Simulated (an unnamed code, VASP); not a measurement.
# One calculation of BN, two programs

```
CELL_PARAMETERS angstrom
0.00000 1.74583 1.74583
1.74583 0.00000 1.74583
1.74583 1.74583 0.00000
ATOMIC_POSITIONS crystal
B 0.00000 0.00000 0.00000
N 0.50000 0.50000 0.50000
```

Alike in both runs: task single point; functional HSE06; k mesh 8 × 8 × 8; no spin polarisation.

|  | VASP | unnamed code |
| --- | --- | --- |
| version | VASP 6.6.1 | unnamed code |
| potentials or method | VASP PAW PBE potentials, release 64 (B, N) | plane waves, PAW |
| plane-wave cutoff (eV) | 520 | 420 |
| occupations | gaussian, width 0.01 eV | fixed |
| valence electrons in the cell | 8 | 8 |

|  | VASP | unnamed code | unnamed code less VASP |
| --- | --- | --- | --- |
| gap on the k mesh at the Fermi level (eV) | 2.32 | 2.33 | +0.010 |
| pressure (GPa) | -8.1 | -8.4 | -0.27 |

The unnamed code's warnings: stress exchange threshold loose, stress scf threshold loose.

Cost of the runs:

|  | VASP | unnamed code |
| --- | --- | --- |
| wall time | not given | 19 s |
| run on | 1 core | 2 threads |
| processor | Intel Xeon Platinum 8259CL (Skylake/Cascade Lake) | Arm Neoverse V1 |
| launch command | `mpirun -np 1 vasp_std > vasp.out` | `dft run input.yaml --threads 2 --pin off --max-ram 2211MiB --backend cpu --events-out ev --progress --plain --runs-dir out` |

Each run was timed once on a shared host, so it is rough. A time includes anything else that the run computed. The unnamed code was a development build. These times show the scale of the cost.
